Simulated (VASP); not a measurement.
A run of VASP 6.6.1:

The input INCAR:

```
PREC = Accurate
ENCUT = 600
EDIFF = 1E-6
ISMEAR = 0
SIGMA = 0.1
LREAL = F
LASPH = T
NELM = 80
ALGO = Fast
ISIF = 3
LWAVE = F
LCHARG = F
GGA = PE
IBRION = 2
NSW = 100
EDIFFG = -0.01
```

Contents of KPOINTS:

```
Automatic mesh
0
Gamma
  12 12 10
```

Contents of POSCAR:

```
HfBe2Si2
1.0
    4.4933430588      0.0000000000      0.0000000000
   -2.2466715294      3.8913492368      0.0000000000
    0.0000000000      0.0000000000      4.2767212409
Hf Be Si
1 2 2
Direct
    0.0000000000      0.0000000000      0.5000000000
    0.3333333333      0.6666666667      0.5000000000
    0.6666666667      0.3333333333      0.5000000000
    0.3333333333      0.6666666667      0.0000000000
    0.6666666667      0.3333333333      0.0000000000
```

Potentials or basis: VASP PAW PBE potentials, release 64 (Hf_pv, Be, Si).

Launch:

```sh
$ cat potpaw_PBE.64/Hf_pv/POTCAR potpaw_PBE.64/Be/POTCAR potpaw_PBE.64/Si/POTCAR > POTCAR
$ mpirun -np 1 vasp_std > vasp.out
```

Hardware: 1 thread of Intel Xeon 8259CL (shared host).

Q: How long does it take, and how much memory?

A: Wall time 15 min on 1 thread of Intel Xeon 8259CL, with other jobs on the host, peak memory 0.36 GiB. Counts: scf iterations 78, k points 114, ion steps 7.
